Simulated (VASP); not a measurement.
A run of VASP 6.6.1 is set up as follows.

The input INCAR:

```
PREC = Accurate
ENCUT = 400
EDIFF = 1E-6
ISMEAR = 0
SIGMA = 0.05
LREAL = False
LASPH = True
NELM = 120
ALGO = Normal
ISIF = 2
LWAVE = False
LCHARG = False
LDIPOL = True
IDIPOL = 3
DIPOL = 0.5 0.5 0.389
GGA = PE
IVDW = 12
NBANDS = 26
GGA_COMPAT = False
NELMDL = -8
```

The input KPOINTS:

```
Automatic mesh
0
Gamma
  6 6 1
```

Contents of POSCAR:

```
GaSb
1.0
    4.3491655765      0.0000000000      0.0000000000
   -2.1745827882      3.7664878745      0.0000000000
    0.0000000000      0.0000000000     18.9102903910
Ga Sb
2 2
Direct
    0.3333333333      0.6666666667      0.2752546411
    0.0000000000      1.0000000000      0.5399330301
    0.6666666667      0.3333333333      0.2379656741
    0.3333333333      0.6666666667      0.5026440630
```

Potentials or basis: VASP PAW PBE potentials, release 64 (Ga_d, Sb).

The run is started by

```bash
$ cat potpaw_PBE.64/Ga_d/POTCAR potpaw_PBE.64/Sb/POTCAR > POTCAR
$ mpirun -np 1 vasp_std > vasp.out
```

(1) Estimate the largest force.

(2) What does it give for the band gap on the k mesh?

(3) Estimate the dispersion energy per atom.

Answers

(1) 0.179 eV/Å.

(2) 0.27 eV, direct.

(3) -0.177 eV.

Caveat: spin-orbit coupling is left out, which moves the levels of the heavy elements.

Timing: the PBE+D3(BJ) single point behind this (4 atoms in its input) took 68 s of wall time on one MPI rank of Intel Xeon Platinum 8259CL (Skylake/Cascade Lake). The host was shared with other jobs, which can slow a run.
